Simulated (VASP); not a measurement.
# SiC5 (P3m1) in VASP: single point with PBE

Aim: the single point of SiC5 with PBE.

Program: VASP 6.6.1. These are calculated values, not measurements. Logs are shortened: lines on timing, memory, paths and dates and some standing lists are left out, and cuts for length are marked.

## Step 1: The cell of the first run

Symmetry: P3m1, No. 156, trigonal system. Conventional cell: a = 2.733 Å, b = 2.733 Å, c = 6.779 Å, α = 90.00°, β = 90.00°, γ = 120.00°. Si (site symmetry 3m) has 4 C at 1.76 to 1.91 Å within 2.3 Å. C (site symmetry 3m) has 4 C at 1.53 to 1.66 Å within 2.0 Å. Within 2.0 Å of C (site symmetry 3m) lie 4 C at 1.53 to 1.66 Å. C (site symmetry 3m) has 3 C at 1.66 Å and 1 Si at 1.91 Å within 2.2 Å. C (site symmetry 3m) has 4 C at 1.53 to 1.66 Å within 2.0 Å. Within 2.0 Å of C (site symmetry 3m) lie 1 C at 1.53 Å and 3 Si at 1.76 Å.

## Step 2: Single point, PBE

The input, INCAR:

```
SYSTEM = SiC5
  PREC = Accurate
  ENCUT = 600
  EDIFF = 1E-6
  ISMEAR = 0
  SIGMA = 0.1
  LREAL = .False.
  LASPH = .True.
  NELM = 120
  ALGO = Normal
  ISIF = 2
  LWAVE = .False.
  LCHARG = .False.
  GGA = PE
  NBANDS = 21
  GGA_COMPAT = .False.
```

The input, KPOINTS:

```
Automatic mesh
0
Gamma
  6 6 4
  0 0 0
```

The input, POSCAR:

```
SiC5
1.0
    2.7333897589      0.0000000000      0.0000000000
   -1.3666948795      2.3671849697      0.0000000000
    0.0000000000      0.0000000000      6.7789425045
Si C
1 5
Direct
    0.0000000000      0.0000000000      0.9937817878
    0.3333333333      0.6666666667      0.3506354207
    0.3333333333      0.6666666667      0.5769697150
    0.0000000000      0.0000000000      0.2756165938
    0.6666666667      0.3333333333      0.6533786834
    0.6666666667      0.3333333333      0.8796177993
```

Potentials or basis: VASP PAW PBE potentials, release 64 (Si, C).

On the command line:

```bash
cat potpaw_PBE.64/Si/POTCAR potpaw_PBE.64/C/POTCAR > POTCAR
mpirun -np 1 vasp_std > vasp.out
```

OUTCAR:

```text
SYSTEM = SiC5
   PREC = Accurate
   ENCUT = 600
   EDIFF = 1E-6
   ISMEAR = 0
   LREAL = .False.
   LASPH = .True.
   NELM = 120
   ISIF = 2
   GGA = PE

 ion  position               nearest neighbor table
   1  0.000  0.000  0.994-   6 1.76   6 1.76   6 1.76   4 1.91
   2  0.333  0.667  0.351-   3 1.53   4 1.66   4 1.66   4 1.66
   3  0.333  0.667  0.577-   2 1.53   5 1.66   5 1.66   5 1.66
   4  0.000  0.000  0.276-   2 1.66   2 1.66   2 1.66   1 1.91
   5  0.667  0.333  0.653-   6 1.53   3 1.66   3 1.66   3 1.66
   6  0.667  0.333  0.880-   5 1.53   1 1.76   1 1.76   1 1.76

  LATTYP: Found a hexagonal cell.
 ALAT       =     2.7333897589
 C/A-ratio  =     2.4800497194

  Lattice vectors:

 A1 = (   2.7333897589,   0.0000000000,   0.0000000000)
 A2 = (  -1.3666948795,   2.3671849697,   0.0000000000)
 A3 = (   0.0000000000,   0.0000000000,   6.7789425045)

Analysis of symmetry for initial positions (statically):
=====================================================================
 Subroutine PRICEL returns:
 Original cell was already a primitive cell.

 Routine SETGRP: Setting up the symmetry group for a
 hexagonal supercell.

 Subroutine GETGRP returns: Found  6 space group operations
 (whereof  6 operations were pure point group operations)
 out of a pool of 24 trial point group operations.

The static configuration has the point symmetry C_3v.

Analysis of symmetry for dynamics (positions and initial velocities):
=====================================================================
 Subroutine PRICEL returns:
 Original cell was already a primitive cell.

 Routine SETGRP: Setting up the symmetry group for a
 hexagonal supercell.

 Subroutine GETGRP returns: Found  6 space group operations
 (whereof  6 operations were pure point group operations)
 out of a pool of 24 trial point group operations.

The dynamic configuration has the point symmetry C_3v.

 Subroutine INISYM returns: Found  6 space group operations
 (whereof  6 operations are pure point group operations),
 and found     1 'primitive' translations

----------------------------------------------------------------------------------------

                                     Primitive cell

  volume of cell :      43.8627

  direct lattice vectors                    reciprocal lattice vectors
     2.733389759  0.000000000  0.000000000     0.365846106  0.211221348  0.000000000
    -1.366694880  2.367184970  0.000000000     0.000000000  0.422442696  0.000000000
     0.000000000  0.000000000  6.778942504     0.000000000  0.000000000  0.147515634

  length of vectors
     2.733389759  2.733389759  6.778942504     0.422442696  0.422442696  0.147515634

  position of ions in fractional coordinates (direct lattice)
     0.000000000  0.000000000  0.993781788
     0.333333333  0.666666667  0.350635421
     0.333333333  0.666666667  0.576969715
     0.000000000  0.000000000  0.275616594
     0.666666667  0.333333333  0.653378683
     0.666666667  0.333333333  0.879617799

  ion indices of the primitive-cell ions
   primitive index   ion index
                 1           1
                 2           2
                 3           3
                 4           4
                 5           5
                 6           6

----------------------------------------------------------------------------------------

 KPOINTS: Automatic mesh

Automatic generation of k-mesh.
 Grid dimensions read from file:
 generate k-points for:    6    6    4

 Generating k-lattice:

  Cartesian coordinates                     Fractional coordinates (reciprocal lattice)
     0.060974351  0.035203558  0.000000000     0.166666667 -0.000000000  0.000000000
     0.000000000  0.070407116  0.000000000     0.000000000  0.166666667  0.000000000
     0.000000000  0.000000000  0.036878908     0.000000000  0.000000000  0.250000000

  Length of vectors
     0.070407116  0.070407116  0.036878908

  Shift w.r.t. Gamma in fractional coordinates (k-lattice)
     0.000000000  0.000000000  0.000000000

 Subroutine IBZKPT returns following result:
 ===========================================

 Found     24 irreducible k-points:

 Following reciprocal coordinates:
            Coordinates               Weight
  0.000000  0.000000  0.000000      1.000000
  0.166667  0.000000  0.000000      6.000000
  0.333333  0.000000  0.000000      6.000000
  0.500000  0.000000  0.000000      3.000000
  0.166667  0.166667  0.000000      6.000000
  0.333333  0.166667  0.000000     12.000000
[... 16 lines left out ...]
  0.333333  0.166667  0.500000     12.000000
  0.333333  0.333333  0.500000      2.000000
   k-points           NKPTS =     24   k-points in BZ     NKDIM =     24   number of bands    NBANDS=     21
   number of dos      NEDOS =    301   number of ions     NIONS =      6
   total plane-waves  NPLWV =  31104
   dimension x,y,z NGX =    24 NGY =   24 NGZ =   54
   dimension x,y,z NGXF=    48 NGYF=   48 NGZF=  108
   ions per type =               1   5
   NGX,Y,Z   is equivalent  to a cutoff of  14.60, 14.60, 13.24 a.u.
   NGXF,Y,Z  is equivalent  to a cutoff of  29.19, 29.19, 26.49 a.u.
 SYSTEM =  SiC5
   PREC   = accura    normal or accurate (medium, high low for compatibility)
   ISTART =      0    job   : 0-new  1-cont  2-samecut
   ICHARG =      2    charge: 1-file 2-atom 10-const
   ISPIN  =      1    spin polarized calculation?
   LNONCOLLINEAR =      F non collinear calculations
   LSORBIT =      F    spin-orbit coupling
   LASPH  =      T    aspherical Exc in radial PAW
   ENCUT  =  600.0 eV  44.10 Ry    6.64 a.u.   5.46  5.46 13.54*2*pi/ulx,y,z
   NELM   =    120;   NELMIN=  2; NELMDL= -5     # of ELM steps
   EDIFF  = 0.1E-05   stopping-criterion for ELM
   LREAL  =      F    real-space projection
[... 7 lines left out ...]
   TEBEG  =    0.0;   TEEND  =   0.0 temperature during run
   PSTRESS=    0.0 pullay stress
   NELECT =      24.0000    total number of electrons
   NUPDOWN=      -1.0000    fix difference up-down
   EMIN   =  10.00;   EMAX   =-10.00  energy-range for DOS
   EFERMI =   0.00;   METHOD = LEGACY
   ISMEAR =     0;   SIGMA  =   0.10  broadening in eV -4-tet -1-fermi 0-gaus
   EFERMI_NEDOS =   21; number of points for ismear=-14 and -15
   IALGO  =     38    algorithm
   IMIX   =      4    mixing-type and parameters
     AMIX     =   0.40;   BMIX     =  1.00
     AMIX_MAG =   1.60;   BMIX_MAG =  1.00
  volume/ion in A,a.u.               =       7.31        49.33
  Fermi-wavevector in a.u.,A,eV,Ry     =   1.338998  2.530340 24.394107  1.792916
  Thomas-Fermi vector in A             =   2.467425
   LORBIT       =      0    0 simple, 1 ext, 2 COOP (PROOUT), +10 PAW based schemes
   GGA     = PE    functional components
   LHFCALC =     F    Hartree Fock is set to
   AEXX    =    0.0000 exact exchange contribution
   IVDW    =     0    specifies the selected vdW correction
   LEPSILON=     F    determine dielectric tensor
   LRPA    =     F    only Hartree local field effects (RPA)
 non-spin polarized calculation
 Gauss-broadening in eV      SIGMA  =   0.10
  energy-cutoff  :      600.00
  volume of cell :       43.86
 maximum number of plane-waves:      1515
 NGX is ok and might be reduce to    24

 number of electron      24.0000002 magnetization

 Free energy of the ion-electron system (eV)
  ---------------------------------------------------
  ext. energy  EPLUGINS =         0.00000000
  ---------------------------------------------------
  free energy    TOTEN  =       -48.52555520 eV

  energy without entropy =      -48.52555520  energy(sigma->0) =      -48.52555520

 E-fermi :  10.3224     XC(G=0): -12.3525

 val. band max:        9.8288385561   @ k =   0.0000   0.0000   0.0000
 cond. band min:      11.0724140251   @ k =   0.5000   0.0000   0.0000
 fundamental gap:      1.2435754690
 Fermi energy:        10.3224052493

 k-point     1 :       0.0000    0.0000    0.0000
  band No.  band energies     occupation
      1     -10.2059      2.00000
      2      -7.7656      2.00000
      3      -6.6609      2.00000
      4      -0.1067      2.00000
      5       1.2863      2.00000
      6       6.1586      2.00000
[... 13 lines left out ...]
     20      18.6470      0.00000
     21      19.2590      0.00000

 k-point     2 :       0.1667    0.0000    0.0000
  band No.  band energies     occupation
      1      -9.6311      2.00000
      2      -7.2192      2.00000
      3      -6.0663      2.00000
      4       0.2071      2.00000
      5       1.6673      2.00000
      6       3.7415      2.00000
[... 13 lines left out ...]
     20      17.8611      0.00000
     21      19.5112      0.00000

 k-point     3 :       0.3333    0.0000    0.0000
  band No.  band energies     occupation
      1      -7.9625      2.00000
      2      -5.6930      2.00000
      3      -4.3918      2.00000
      4      -0.8256      2.00000
      5       0.7011      2.00000
      6       2.0713      2.00000
[... 13 lines left out ...]
     20      19.3010      0.00000
     21      20.1984      0.00000

 k-point     4 :       0.5000    0.0000    0.0000
  band No.  band energies     occupation
      1      -5.9339      2.00000
      2      -5.0110      2.00000
      3      -2.8825      2.00000
      4      -2.0569      2.00000
      5      -1.4999      2.00000
      6      -0.1245      2.00000
[... 13 lines left out ...]
     20      19.8544      0.00000
     21      20.1517      0.00000

 k-point     5 :       0.1667    0.1667    0.0000
  band No.  band energies     occupation
      1      -8.5061      2.00000
      2      -6.1691      2.00000
      3      -4.9214      2.00000
      4       0.1307      2.00000
      5       1.6808      2.00000
      6       2.3316      2.00000
[... 13 lines left out ...]
     20      18.8415      0.00000
     21      19.6353      0.00000

 k-point     6 :       0.3333    0.1667    0.0000
  band No.  band energies     occupation
      1      -6.4297      2.00000
      2      -4.5793      2.00000
      3      -3.1666      2.00000
      4      -1.6956      2.00000
      5      -0.6706      2.00000
      6       1.1475      2.00000
[... 13 lines left out ...]
     20      19.9928      0.00000
     21      20.3047      0.00000

 k-point     7 :       0.3333    0.3333    0.0000
  band No.  band energies     occupation
      1      -4.7855      2.00000
      2      -4.3095      2.00000
      3      -3.0292      2.00000
      4      -1.1276      2.00000
      5      -0.8697      2.00000
      6       0.7780      2.00000
[... 13 lines left out ...]
     20      20.5684      0.00000
     21      21.1775      0.00000
[... 291 lines left out ...]
      1      -7.7850      2.00000
      2      -6.4565      2.00000
      3      -2.9877      2.00000
      4      -1.5831      2.00000
      5       0.2732      2.00000
      6       1.3943      2.00000
[... 13 lines left out ...]
     20      20.0747      0.00000
     21      20.2708      0.00000

 k-point    21 :       0.5000    0.0000    0.5000
  band No.  band energies     occupation
      1      -5.8919      2.00000
      2      -4.8765      2.00000
      3      -3.5787      2.00000
      4      -2.3258      2.00000
      5      -0.5314      2.00000
      6       1.0370      2.00000
[... 13 lines left out ...]
     20      21.1177      0.00000
     21      21.1501      0.00000

 k-point    22 :       0.1667    0.1667    0.5000
  band No.  band energies     occupation
      1      -8.3170      2.00000
      2      -6.9972      2.00000
      3      -3.3984      2.00000
      4      -1.5284      2.00000
      5       1.6665      2.00000
      6       2.1541      2.00000
[... 13 lines left out ...]
     20      19.0480      0.00000
     21      19.1372      0.00000

 k-point    23 :       0.3333    0.1667    0.5000
  band No.  band energies     occupation
      1      -6.2960      2.00000
      2      -5.0237      2.00000
      3      -2.8075      2.00000
      4      -1.5322      2.00000
      5      -0.7220      2.00000
      6       1.4099      2.00000
[... 13 lines left out ...]
     20      19.6663      0.00000
     21      20.1367      0.00000

 k-point    24 :       0.3333    0.3333    0.5000
  band No.  band energies     occupation
      1      -4.7638      2.00000
      2      -4.2742      2.00000
      3      -2.9772      2.00000
      4      -1.3579      2.00000
      5      -1.2699      2.00000
      6       0.1369      2.00000
[... 13 lines left out ...]
     20      19.6147      0.00000
     21      19.6415      0.00000

------------------------ aborting loop because EDIFF is reached ----------------------------------------

  FORCE on cell =-STRESS in cart. coord.  units (eV):
  Direction    XX          YY          ZZ          XY          YZ          ZX
  --------------------------------------------------------------------------------------
  -------------------------------------------------------------------------------------
  Total       -0.1774026     -0.1774026     -0.1665552      0.0000000      0.0000000      0.0000000
  in kB       -6.4799976     -6.4799976     -6.0837753      0.0000000      0.0000000      0.0000000
  external PRESSURE =      -6.3479235 kB  Pullay stress =       0.0000000 kB

 VOLUME and BASIS-vectors are now :
 -----------------------------------------------------------------------------
  energy-cutoff  :      600.00
  volume of cell :       43.86
      direct lattice vectors                 reciprocal lattice vectors
     2.733389759  0.000000000  0.000000000     0.365846106  0.211221348  0.000000000
    -1.366694880  2.367184970  0.000000000     0.000000000  0.422442696  0.000000000
     0.000000000  0.000000000  6.778942504     0.000000000  0.000000000  0.147515634

 POSITION                                       TOTAL-FORCE (eV/Angst)
 -----------------------------------------------------------------------------------
      0.00000      0.00000      6.73679        -0.000000      0.000000     -0.014380
     -0.00000      1.57812      2.37694         0.000000     -0.000000     -0.027023
     -0.00000      1.57812      3.91124         0.000000     -0.000000      0.028556
      0.00000      0.00000      1.86839         0.000000      0.000000     -0.023263
      1.36669      0.78906      4.42922        -0.000000      0.000000     -0.007255
      1.36669      0.78906      5.96288        -0.000000      0.000000      0.043365
 -----------------------------------------------------------------------------------
    total drift:                               -0.000000      0.000000     -0.000189

  FREE ENERGIE OF THE ION-ELECTRON SYSTEM (eV)
  ---------------------------------------------------
  free  energy   TOTEN  =       -48.5255552019 eV

  energy  without entropy=      -48.5255552019  energy(sigma->0) =      -48.52555520
```

Run time: 43 s. Hardware: 1 thread of Intel Xeon 8481C, shared host; peak memory 0.18 GiB.

Results:

| Item | Value |
| --- | --- |
| Free energy | -48.5256 eV |
| Pressure | -0.6 GPa |
| Largest force | 0.043 eV/Å |
| Band gap on the k mesh | 1.24 eV (least direct gap 3.34 eV) |

Forces on the atoms (eV/Å):
```
Si   0.000  0.000 -0.014
C    0.000  0.000 -0.027
C    0.000  0.000  0.029
C    0.000  0.000 -0.023
C    0.000  0.000 -0.007
C    0.000  0.000  0.043
```

Caveat: the k points lie up to 0.44 Å⁻¹ apart. A k mesh can miss the band edges.
